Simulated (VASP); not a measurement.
A run of VASP 6.6.1 is set up as follows.

Contents of POSCAR:

```
Au
1.0
    0.0000000000      2.0399988786      2.0399988786
    2.0399988786      0.0000000000      2.0399988786
    2.0399988786      2.0399988786      0.0000000000
Au
1
Direct
    0.0000000000      0.0000000000      0.0000000000
```

File INCAR.step1:

```
ALGO = Normal
EDIFF = 1E-5
ENCUT = 550
GGA = PE
GGA_COMPAT = False
ISMEAR = 0
LASPH = True
LCHARG = False
LREAL = False
LWAVE = True
NBANDS = 12
NELM = 120
PREC = Accurate
SIGMA = 0.05
```

INCAR.step2

```
ALGO = Normal
EDIFF = 1E-6
ENCUT = 550
GGA_COMPAT = False
ISIF = 2
ISMEAR = 0
ISTART = 1
LASPH = True
LCHARG = False
LMIXTAU = True
LREAL = False
LWAVE = False
METAGGA = R2SCAN
NBANDS = 12
NELM = 120
PREC = Accurate
SIGMA = 0.05
```

Contents of KPOINTS:

```
k-points
0
Gamma
  14 14 14
```

Potentials or basis: VASP PAW PBE potentials, release 64 (Au).

The run is started by

```bash
$ cat potpaw_PBE.64/Au/POTCAR > POTCAR
$ cp INCAR.step1 INCAR
$ mpirun -np 1 vasp_std > vasp.out
$ cp INCAR.step2 INCAR
$ mpirun -np 1 vasp_std > vasp.out
```

Problem. Estimate the pressure.

Solution. 5.8 GPa.

Problem. What does it give for the band gap on the k mesh?

Solution. Zero (an odd number of electrons rules out a gap without spin polarisation).

Caveat: the cell stands under pressure; the PAW data sets were made with another functional, which shifts forces and pressure a little; spin-orbit coupling is left out, which moves the levels of the heavy elements.

Timing: the r2SCAN single point behind this took 37 s of wall time on one MPI rank of Intel Xeon 8481C. The host was shared with other jobs.
